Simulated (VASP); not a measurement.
# LuPt2 (P1) in VASP: single point with PBE

Aim: the single point of LuPt2 with PBE.

Program: VASP 6.6.1. These are calculated values, not measurements. Logs are shortened: lines on timing, memory, paths and dates and some standing lists are left out, and cuts for length are marked.

### Step 1. The cell of the first run

The typed cell holds 3 atoms: a = 4.242 Å, b = 4.144 Å, c = 4.258 Å, α = 58.94°, β = 58.67°, γ = 61.26°.

### Step 2. Single point, PBE

Input file INCAR:

```
PREC = Accurate ; ENCUT = 600
EDIFF = 1E-6 ; ISMEAR = -1
SIGMA = 0.15 ; LREAL = False
LASPH = True ; NELM = 120
ALGO = Normal ; ISIF = 2
LWAVE = False ; LCHARG = True
GGA = PE ; LELF = True
LVHAR = True ; NBANDS = 30
GGA_COMPAT = False
```

Input file KPOINTS:

```
Automatic mesh
0
Gamma
  2 2 2
  0.5 0.5 0.5
```

Input file POSCAR:

```
LuPt2
1.0
    2.4280946023      3.1083092399     -1.5599193645
    4.0169635325     -0.7601953094     -0.6799277321
    1.5618584512     -0.1848958689     -3.9564916550
Lu Pt
1 2
Direct
    0.8577360000      0.9247690000      0.7306890000
    1.1301400000      1.1748570000      0.9866470000
    1.6196010000      1.6901170000      1.4953200000
```

Potentials or basis: VASP PAW PBE potentials, release 64 (Lu, Pt).

Command:

```
cat potpaw_PBE.64/Lu/POTCAR potpaw_PBE.64/Pt/POTCAR > POTCAR
mpirun -np 1 vasp_std > vasp.out
```

OUTCAR:

```text
PREC = Accurate
   ENCUT = 600
   EDIFF = 1E-6
   ISMEAR = -1
   LREAL = False
   LASPH = True
   NELM = 120
   ISIF = 2
   GGA = PE

 ion  position               nearest neighbor table
   1  0.858  0.925  0.731-   3 2.44   2 2.53   2 2.53   2 2.56   3 2.60   3 2.61   3 2.65   2 2.69

   2  0.130  0.175  0.987-   1 2.53   1 2.53   1 2.56   1 2.69   3 2.87   3 2.90   3 2.92   3 3.04
                             3 3.05   3 3.06
   3  0.620  0.690  0.495-   1 2.44   1 2.60   1 2.61   1 2.65   2 2.87   2 2.90   2 2.92   2 3.04
                             2 3.05   2 3.06

  LATTYP: Found a triclinic cell.
 ALAT       =     7.4092416375
 B/A-ratio  =     0.5746377782
 C/A-ratio  =     0.7777711466
 COS(alpha) =     0.0149430398
 COS(beta)  =     0.4079672034
 COS(gamma) =     0.8722821977

  Lattice vectors:

 A1 = (  -3.9899530535,  -2.9234133710,   5.5164110195)
 A2 = (  -1.5618584512,   0.1848958689,   3.9564916550)
 A3 = (  -4.8831996836,  -2.5330097994,  -1.7166445584)

Analysis of symmetry for initial positions (statically):
=====================================================================
 Subroutine PRICEL returns:
 Original cell was already a primitive cell.

 Routine SETGRP: Setting up the symmetry group for a
 triclinic supercell.

 Subroutine GETGRP returns: Found  1 space group operations
 (whereof  1 operations were pure point group operations)
 out of a pool of  2 trial point group operations.

The static configuration has the point symmetry C_1 .

Analysis of symmetry for dynamics (positions and initial velocities):
=====================================================================
 Subroutine PRICEL returns:
 Original cell was already a primitive cell.

 Routine SETGRP: Setting up the symmetry group for a
 triclinic supercell.

 Subroutine GETGRP returns: Found  1 space group operations
 (whereof  1 operations were pure point group operations)
 out of a pool of  2 trial point group operations.

The dynamic configuration has the point symmetry C_1 .

 Subroutine INISYM returns: Found  1 space group operations
 (whereof  1 operations are pure point group operations),
 and found     1 'primitive' translations

----------------------------------------------------------------------------------------

                                     Primitive cell

  volume of cell :      52.4040

  direct lattice vectors                    reciprocal lattice vectors
     2.428094602  3.108309240 -1.559919365     0.054995671  0.283015513  0.008484045
     4.016963533 -0.760195309 -0.679927732     0.240180776 -0.136828661  0.101207702
     1.561858451 -0.184895869 -3.956491655    -0.062958399 -0.088069888 -0.273486827

  length of vectors
     4.241530166  4.144417287  4.257630153     0.288434193  0.294366925  0.294134510

  position of ions in fractional coordinates (direct lattice)
     0.857736000  0.924769000  0.730689000
     0.130140000  0.174857000  0.986647000
     0.619601000  0.690117000  0.495320000

  ion indices of the primitive-cell ions
   primitive index   ion index
                 1           1
                 2           2
                 3           3

----------------------------------------------------------------------------------------

 KPOINTS: Automatic mesh

Automatic generation of k-mesh.
 Grid dimensions read from file:
 generate k-points for:    2    2    2

 Generating k-lattice:

  Cartesian coordinates                     Fractional coordinates (reciprocal lattice)
     0.027497835  0.141507757  0.004242023     0.500000000 -0.000000000 -0.000000000
     0.120090388 -0.068414330  0.050603851     0.000000000  0.500000000  0.000000000
    -0.031479200 -0.044034944 -0.136743414     0.000000000  0.000000000  0.500000000

  Length of vectors
     0.144217096  0.147183462  0.147067255

  Shift w.r.t. Gamma in fractional coordinates (k-lattice)
     0.500000000  0.500000000  0.500000000

 Subroutine IBZKPT returns following result:
 ===========================================

 Found      4 irreducible k-points:

 Following reciprocal coordinates:
            Coordinates               Weight
  0.250000  0.250000  0.250000      2.000000
 -0.250000  0.250000  0.250000      2.000000
  0.250000 -0.250000  0.250000      2.000000
 -0.250000 -0.250000  0.250000      2.000000
   k-points           NKPTS =      4   k-points in BZ     NKDIM =      4   number of bands    NBANDS=     30
   number of dos      NEDOS =    301   number of ions     NIONS =      3
   total plane-waves  NPLWV =  46656
   dimension x,y,z NGX =    36 NGY =   36 NGZ =   36
   dimension x,y,z NGXF=    72 NGYF=   72 NGZF=   72
   ions per type =               1   2
   NGX,Y,Z   is equivalent  to a cutoff of  14.11, 14.44, 14.06 a.u.
   NGXF,Y,Z  is equivalent  to a cutoff of  28.22, 28.88, 28.11 a.u.
 SYSTEM =  unknown system
   PREC   = accura    normal or accurate (medium, high low for compatibility)
   ISTART =      0    job   : 0-new  1-cont  2-samecut
   ICHARG =      2    charge: 1-file 2-atom 10-const
   ISPIN  =      1    spin polarized calculation?
   LNONCOLLINEAR =      F non collinear calculations
   LSORBIT =      F    spin-orbit coupling
   LASPH  =      T    aspherical Exc in radial PAW
   ENCUT  =  600.0 eV  44.10 Ry    6.64 a.u.   8.47  8.28  8.50*2*pi/ulx,y,z
   NELM   =    120;   NELMIN=  2; NELMDL= -5     # of ELM steps
   EDIFF  = 0.1E-05   stopping-criterion for ELM
   LREAL  =      F    real-space projection
   EDIFFG = 0.1E-04   stopping-criterion for IOM
   NSW    =      0    number of steps for IOM
   IBRION =     -1    ionic relax: 0-MD 1-quasi-New 2-CG
   NFREE  =      0    steps in history (QN), initial steepest desc. (CG)
   ISIF   =      2    stress and relaxation
   ISYM   =      2    0-nonsym 1-usesym 2-fastsym
   POTIM  = 0.5000    time-step for ionic-motion
   TEBEG  =    0.0;   TEEND  =   0.0 temperature during run
   PSTRESS=    0.0 pullay stress
   NELECT =      45.0000    total number of electrons
   NUPDOWN=      -1.0000    fix difference up-down
   EMIN   =  10.00;   EMAX   =-10.00  energy-range for DOS
   EFERMI =   0.00;   METHOD = LEGACY
   ISMEAR =    -1;   SIGMA  =   0.15  broadening in eV -4-tet -1-fermi 0-gaus
   EFERMI_NEDOS =   21; number of points for ismear=-14 and -15
   IALGO  =     38    algorithm
   IMIX   =      4    mixing-type and parameters
     AMIX     =   0.40;   BMIX     =  1.00
     AMIX_MAG =   1.60;   BMIX_MAG =  1.00
  volume/ion in A,a.u.               =      17.47       117.88
  Fermi-wavevector in a.u.,A,eV,Ry     =   1.556053  2.940513 32.943789  2.421300
  Thomas-Fermi vector in A             =   2.659905
   LORBIT       =      0    0 simple, 1 ext, 2 COOP (PROOUT), +10 PAW based schemes
   GGA     = PE    functional components
   LHFCALC =     F    Hartree Fock is set to
   AEXX    =    0.0000 exact exchange contribution
   IVDW    =     0    specifies the selected vdW correction
   LEPSILON=     F    determine dielectric tensor
   LRPA    =     F    only Hartree local field effects (RPA)
 non-spin polarized calculation
  energy-cutoff  :      600.00
  volume of cell :       52.40
 maximum number of plane-waves:      1759
 NGX is ok and might be reduce to    36
   NGX = 17   NGY = 17   NGZ = 17

 number of electron      45.0000005 magnetization

 Free energy of the ion-electron system (eV)
  ---------------------------------------------------
  ext. energy  EPLUGINS =         0.00000000
  ---------------------------------------------------
  free energy    TOTEN  =       -17.05072133 eV

  energy without entropy =      -16.87666918  energy(sigma->0) =      -16.96369526

 E-fermi :   6.7041     XC(G=0): -12.6327

 val. band max:        6.6942386517   @ k =  -0.2500  -0.2500   0.2500
 cond. band min:       6.7610505338   @ k =  -0.2500   0.2500   0.2500
 fundamental gap:      0.0668118820
 Fermi energy:         6.7040872533

 k-point     1 :       0.2500    0.2500    0.2500
  band No.  band energies     occupation
      1     -47.5119      2.00000
      2     -18.5260      2.00000
      3     -18.4753      2.00000
      4     -18.4570      2.00000
      5       0.2735      2.00000
      6       2.0346      2.00000
[... 22 lines left out ...]
     29      16.7187      0.00000
     30      18.0433      0.00000

 k-point     2 :      -0.2500    0.2500    0.2500
  band No.  band energies     occupation
      1     -47.5081      2.00000
      2     -18.5322      2.00000
      3     -18.4954      2.00000
      4     -18.4452      2.00000
      5       1.9250      2.00000
      6       2.1119      2.00000
[... 22 lines left out ...]
     29      15.1116      0.00000
     30      15.4412      0.00000

 k-point     3 :       0.2500   -0.2500    0.2500
  band No.  band energies     occupation
      1     -47.5082      2.00000
      2     -18.5423      2.00000
      3     -18.4851      2.00000
      4     -18.4480      2.00000
      5       1.8536      2.00000
      6       2.1785      2.00000
[... 22 lines left out ...]
     29      15.1651      0.00000
     30      15.3411      0.00000

 k-point     4 :      -0.2500   -0.2500    0.2500
  band No.  band energies     occupation
      1     -47.5082      2.00000
      2     -18.5201      2.00000
      3     -18.4949      2.00000
      4     -18.4654      2.00000
      5       1.9484      2.00000
      6       2.2095      2.00000
[... 22 lines left out ...]
     29      14.7841      0.00000
     30      15.5310      0.00000

------------------------ aborting loop because EDIFF is reached ----------------------------------------

  FORCE on cell =-STRESS in cart. coord.  units (eV):
  Direction    XX          YY          ZZ          XY          YZ          ZX
  --------------------------------------------------------------------------------------
  -------------------------------------------------------------------------------------
  Total       12.4302786     11.9278609     13.2021069      0.7297698     -0.1067421     -0.9622898
  in kB      380.0383232    364.6776052    403.6358887     22.3116873     -3.2634894    -29.4206599
  external PRESSURE =     382.7839390 kB  Pullay stress =       0.0000000 kB

 VOLUME and BASIS-vectors are now :
 -----------------------------------------------------------------------------
  energy-cutoff  :      600.00
  volume of cell :       52.40
      direct lattice vectors                 reciprocal lattice vectors
     2.428094602  3.108309240 -1.559919365     0.054995671  0.283015513  0.008484045
     4.016963533 -0.760195309 -0.679927732     0.240180776 -0.136828661  0.101207702
     1.561858451 -0.184895869 -3.956491655    -0.062958399 -0.088069888 -0.273486827

 POSITION                                       TOTAL-FORCE (eV/Angst)
 -----------------------------------------------------------------------------------
      6.93866      1.82800     -4.85774         1.854058      0.965830     -1.697204
      2.55939      0.08916     -4.22556        -0.354761     -0.469153      0.527910
      5.05024      1.30971     -3.39549        -1.499297     -0.496677      1.169294
 -----------------------------------------------------------------------------------
    total drift:                                0.000282      0.000402     -0.000263

  FREE ENERGIE OF THE ION-ELECTRON SYSTEM (eV)
  ---------------------------------------------------
  free  energy   TOTEN  =       -17.0507213330 eV

  energy  without entropy=      -16.8766691781  energy(sigma->0) =      -16.96369526
```

Run time: 18 s. Hardware: 1 thread of AMD EPYC 7R43 (Zen 3), shared host; peak memory 0.18 GiB.

Results:

| Item | Value |
| --- | --- |
| Free energy | -17.0507 eV |
| Pressure | 38.3 GPa |
| Largest force | 2.693 eV/Å |
| Band gap on the k mesh | zero (an odd number of electrons rules out a gap without spin polarisation) |

Forces on the atoms (eV/Å):
```
Lu   1.854  0.966 -1.697
Pt  -0.355 -0.469  0.528
Pt  -1.499 -0.497  1.169
```

Caveat: the k points lie up to 0.92 Å⁻¹ apart, too coarse for converged energies and pressures of a metal; spin-orbit coupling is left out, which moves the levels of the heavy elements; forces of over 1 eV/Å act on the atoms, so gaps and moduli don't describe the material at rest.
